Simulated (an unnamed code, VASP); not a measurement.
**C: VASP beside the unnamed code**

```
C
1.0
     0.00000    2.01036    2.01036
     2.01036    0.00000    2.01036
     2.01036    2.01036    0.00000
C
2
Direct
  0.87500 0.87500 0.87500
  0.12500 0.12500 0.12500
```

Alike in both runs: task relaxation of cell and atoms; functional RPBE; k mesh 14 × 14 × 14; occupations fermi-dirac, width 0.02 eV; no spin polarisation.

|  | VASP | unnamed code |
| --- | --- | --- |
| version | VASP 6.6.1 | unnamed code |
| potentials or method | VASP PAW PBE potentials, release 64 (C) | PAW with the unnamed code's default frozen-core files, scalar-relativistic |
| plane-wave cutoff (eV) | 600 | 420 |
| valence electrons in the cell | 8 | 8 |

The unnamed code gave:

```
relaxed volume (Å³/atom)                                     : 5.78
relaxed cell length with the largest relative difference (Å) : 2.538
```

**Question.** What did VASP give for the same quantities?

**Answer.** Relaxed volume (Å³/atom): 5.77; relaxed cell length with the largest relative difference (Å): 2.537.

VASP's potentials were made for PBE, not for RPBE.

Noted on VASP's run: the volume moved by over 15 %.

Cost of the runs:

- unnamed code: 4.3 s of wall time on 2 threads of an Arm Neoverse V1, started by `dft run input.yaml --threads 2 --pin off --max-ram 4096MiB --backend cpu --events-out ev --progress --plain --runs-dir out`.

Each time is that of a single run on a host shared with other jobs, which can slow it. The unnamed code's time covers its whole relaxation, of 8 steps. The unnamed code was a development build.
